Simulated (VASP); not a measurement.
# Eu (Fm-3m) in VASP: further runs, part 2 of 2

VASP 6.6.1. Earlier steps stand in the parts before.

## Step 6: Single point, PBE, non-collinear spin, typed start, spin-orbit coupling (42.11 Å³/atom)

This run uses another cell than the first one, of 42.11 Å³/atom.

The input, INCAR:

```
SYSTEM = Eu
PREC = Accurate
ENCUT = 520
EDIFF = 1E-6
ISMEAR = 0
SIGMA = 0.05
LREAL = .FALSE.
LASPH = .TRUE.
NELM = 150
ALGO = Normal
ISIF = 2
LWAVE = .FALSE.
LCHARG = .FALSE.
LNONCOLLINEAR = .TRUE.
MAGMOM = 0 0 7.13
LORBIT = 11
LSORBIT = .TRUE.
GGA_COMPAT = .FALSE.
LORBMOM = .TRUE.
LMAXMIX = 6
GGA = PE
NBANDS = 28
```

The input, KPOINTS:

```
regular mesh
0
G
  14 14 14
  0 0 0
```

The input, POSCAR:

```
Eu
1.0
    0.0000000000      2.7614135191      2.7614135191
    2.7614135191      0.0000000000      2.7614135191
    2.7614135191      2.7614135191      0.0000000000
Eu
1
Direct
    0.0000000000      0.0000000000      0.0000000000
```

Potentials or basis: VASP PAW PBE potentials, release 64 (Eu).

Run with:

```bash
$ cat potpaw_PBE.64/Eu/POTCAR > POTCAR
$ mpirun -np 1 vasp_ncl > vasp.out
```

OUTCAR:

```text
SYSTEM = Eu
   PREC = Accurate
   ENCUT = 520
   EDIFF = 1E-6
   ISMEAR = 0
   LREAL = .FALSE.
   LASPH = .TRUE.
   NELM = 150
   ISIF = 2
   LNONCOLLINEAR = .TRUE.
   LORBIT = 11
   LSORBIT = .TRUE.
   GGA = PE

 ion  position               nearest neighbor table
   1  0.000  0.000  0.000-

  LATTYP: Found a face centered cubic cell.
 ALAT       =     5.5228270382

  Lattice vectors:

 A1 = (   0.0000000000,   2.7614135191,   2.7614135191)
 A2 = (   2.7614135191,   0.0000000000,   2.7614135191)
 A3 = (   2.7614135191,   2.7614135191,   0.0000000000)

Analysis of symmetry for initial positions (statically):
=====================================================================
 Subroutine PRICEL returns:
 Original cell was already a primitive cell.

 Routine SETGRP: Setting up the symmetry group for a
 face centered cubic supercell.

 Subroutine GETGRP returns: Found 48 space group operations
 (whereof 48 operations were pure point group operations)
 out of a pool of 48 trial point group operations.

The static configuration has the point symmetry O_h .

Analysis of symmetry for dynamics (positions and initial velocities):
=====================================================================
 Subroutine PRICEL returns:
 Original cell was already a primitive cell.

 Routine SETGRP: Setting up the symmetry group for a
 face centered cubic supercell.

 Subroutine GETGRP returns: Found 48 space group operations
 (whereof 48 operations were pure point group operations)
 out of a pool of 48 trial point group operations.

The dynamic configuration has the point symmetry O_h .

Analysis of structural, dynamic, and magnetic symmetry:
=====================================================================
[... 918 lines left out ...]
  in kB       -7.0198646     -7.0198646     -7.2014510     -0.0000030     -0.0000000      0.0000000
  external PRESSURE =      -7.0803934 kB  Pullay stress =       0.0000000 kB

 VOLUME and BASIS-vectors are now :
 -----------------------------------------------------------------------------
  energy-cutoff  :      520.00
  volume of cell :       42.11
      direct lattice vectors                 reciprocal lattice vectors
     0.000000000  2.761413519  2.761413519    -0.181066688  0.181066688  0.181066688
     2.761413519  0.000000000  2.761413519     0.181066688 -0.181066688  0.181066688
     2.761413519  2.761413519  0.000000000     0.181066688  0.181066688 -0.181066688

 POSITION                                       TOTAL-FORCE (eV/Angst)
 -----------------------------------------------------------------------------------
      0.00000      0.00000      0.00000         0.000000      0.000000      0.000000
 -----------------------------------------------------------------------------------
    total drift:                                0.000000      0.000000      0.000000

  FREE ENERGIE OF THE ION-ELECTRON SYSTEM (eV)
  ---------------------------------------------------
  free  energy   TOTEN  =       -12.0311450817 eV

  energy  without entropy=      -12.0292270176  energy(sigma->0) =      -12.03018605

 orbital moment (x)

 # of ion     p       d       f       tot
 ------------------------------------------------
  1        -0.000   0.000  -0.000  -0.000
 ------------------------------------------------
           -0.000   0.000  -0.000  -0.000

 orbital moment (y)

 # of ion     p       d       f       tot
 ------------------------------------------------
  1         0.000  -0.000   0.000   0.000
 ------------------------------------------------
            0.000  -0.000   0.000   0.000

 orbital moment (z)

 # of ion     p       d       f       tot
 ------------------------------------------------
  1        -0.014  -0.012  -0.212  -0.238
 ------------------------------------------------
           -0.014  -0.012  -0.212  -0.238

 Spin-Orbit-Coupling matrix elements

 Ion:    1  E_soc:     -1.1400620
 l=   1
     0.0000000    -0.1535611    -0.1539308
    -0.1535611     0.0000000    -0.1535611
    -0.1539308    -0.1535611     0.0000000
 l=   2
     0.0000000    -0.0000471     0.0000000    -0.0000471    -0.0006512
    -0.0000471     0.0000000    -0.0002643    -0.0001465    -0.0000901
     0.0000000    -0.0002643     0.0000000    -0.0002643     0.0000000
    -0.0000471    -0.0001465    -0.0002643     0.0000000    -0.0000901
    -0.0006512    -0.0000901     0.0000000    -0.0000901     0.0000000
 l=   3
     0.0000000    -0.0048828     0.0000000     0.0000000     0.0000000    -0.0050313    -0.0079631
    -0.0048828     0.0000000    -0.0082777     0.0000000    -0.0082777    -0.0052553    -0.0048828
     0.0000000    -0.0082777     0.0000000    -0.0200952    -0.0005667    -0.0085091     0.0000000
     0.0000000     0.0000000    -0.0200952     0.0000000    -0.0200952     0.0000000     0.0000000
     0.0000000    -0.0082777    -0.0005667    -0.0200952     0.0000000    -0.0085091     0.0000000
    -0.0050313    -0.0052553    -0.0085091     0.0000000    -0.0085091     0.0000000    -0.0050313
    -0.0079631    -0.0048828     0.0000000     0.0000000     0.0000000    -0.0050313     0.0000000

 total charge

# of ion       s       p       d       f       tot
--------------------------------------------------
    1        2.084   5.741   0.318   6.621  14.763

 magnetization (x)

# of ion       s       p       d       f       tot
--------------------------------------------------
    1        0.000   0.000   0.000   0.000   0.000

 magnetization (y)

# of ion       s       p       d       f       tot
--------------------------------------------------
    1        0.000   0.000   0.000   0.000   0.000

 magnetization (z)

# of ion       s       p       d       f       tot
--------------------------------------------------
    1       -0.000  -0.082   0.184   6.583   6.684
```

stdout:

```text
POSCAR found type information on POSCAR Eu
 POSCAR found :  1 types and       1 ions
 scaLAPACK will be used
 LDA part: xc-table for (Slater+PW92), standard interpolation
 POSCAR, INCAR and KPOINTS ok, starting setup
 FFT: planning ... GRIDC
 FFT: planning ... GRID_SOFT
 FFT: planning ... GRID
 WAVECAR not read
 entering main loop
```

It took 52 min on 1 thread of Intel Xeon 8259CL, shared host; peak memory 0.79 GiB.

What came out:

* Free energy: -12.0311 eV
* Pressure: -0.7 GPa
* Net moment: 7.44 μB per cell
* Valence electrons inside the program's atomic spheres: Eu 14.76

Moments on the atoms (μB; x, y, z):
```
Eu  0.00 0.00 6.68
```

Caveat: semilocal functionals describe open f shells poorly, which spoils levels, moments and volumes.

## Step 7: Overview

```tsv
spin	cell	k mesh	cutoff (eV)	gap on the mesh (eV)	pressure (GPa)	moment (μB)
collinear, ferromagnetic start	a = 3.910 Å, angles 60.0°, 1 atom	6 × 6 × 6	600	none	-0.2	7.44
collinear, ferromagnetic start	a = 3.950 Å, angles 60.0°, 1 atom	6 × 6 × 6	600	none	-0.7	7.45
collinear, ferromagnetic start	a = 4.107 Å, angles 60.0°, 1 atom	6 × 6 × 6	600	none	-1.9	7.44
collinear, ferromagnetic start	a = 4.091 Å, angles 60.0°, 1 atom	6 × 6 × 6	600	none	-1.8	7.44
non-collinear, typed start, SOC	a = 3.905 Å, angles 60.0°, 1 atom	14 × 14 × 14	520	-	-0.7	7.44
```

Alike in all rows: task single point; level PBE; potentials or basis VASP PAW PBE potentials, release 64 (Eu); smearing gaussian 0.05 eV.

Caveats: semilocal functionals describe open f shells poorly, which spoils levels, moments and volumes; spin-orbit coupling is left out, which moves the levels of the heavy elements (at least some runs).

Absolute energies hang on the potentials; compare differences alone.
